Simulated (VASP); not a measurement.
Write the native input for VASP 6.6.1 that does the following.

```yaml
Task: single point
Functional: PBEsol
Dispersion: D3(BJ)
Potentials_or_basis: VASP PAW PBE potentials, release 64 (Se, W_sv, Te)
Cutoff: 400 eV
k_mesh: 12 × 12 × 1
Occupations: gaussian, width 0.04 eV
Spin: no spin polarisation
Dipole_correction: yes
Further_INCAR_settings: ALGO = Normal; EDIFF = 1e-06; NBANDS = 20; NELMDL = -8
```

The structure of TeWSe lies in POSCAR:

```
TeWSe
1.0
    3.3942094410      0.0000000000      0.0000000000
   -1.6971047205      2.9394716017      0.0000000000
    0.0000000000      0.0000000000     25.3000000000
Se W Te
1 1 1
Direct
    0.3333333333      0.6666666667      0.5607882744
    0.0000000000      0.0000000000      0.6242868539
    0.3333333333      0.6666666667      0.6976475310
```

These files were run (other wordings do the same):

INCAR

```
ALGO     = Normal         # electronic algorithm
DIPOL    = 0.5 0.5 0.628
EDIFF    = 1E-6           # SCF threshold, eV
ENCUT    = 400            # plane-wave cutoff, eV
GGA      = PS             # functional
GGA_COMPAT= False        
IDIPOL   = 3            
ISIF     = 2              # what is computed and relaxed
ISMEAR   = 0              # smearing method
IVDW     = 12             # dispersion correction
LASPH    = True           # aspherical terms in the spheres
LCHARG   = False          # write CHGCAR
LDIPOL   = True         
LREAL    = False          # projectors in reciprocal space
LWAVE    = False          # write WAVECAR
NBANDS   = 20             # bands
NELM     = 120            # most SCF steps
NELMDL   = -8           
PREC     = Accurate       # precision mode
SIGMA    = 0.04           # smearing width, eV
```

KPOINTS

```
k-points
0
Gamma
  12 12 1
```

Potentials or basis: VASP PAW PBE potentials, release 64 (Se, W_sv, Te).

Launch:

```sh
$ cat potpaw_PBE.64/Se/POTCAR potpaw_PBE.64/W_sv/POTCAR potpaw_PBE.64/Te/POTCAR > POTCAR
$ mpirun -np 1 vasp_std > vasp.out
```

It gave:

```yaml
Largest_force: 0.110 eV/Å
Band_gap_on_the_k_mesh: 1.43 eV
Dispersion_energy_per_atom: -0.318 eV
```

Caveat: the PAW data sets were made with another functional, which shifts forces and pressure a little; spin-orbit coupling is left out, which moves the levels of the heavy elements.

Run time: 2.5 min on 1 thread of Intel Xeon 8481C (shared host), peak memory 0.35 GiB.
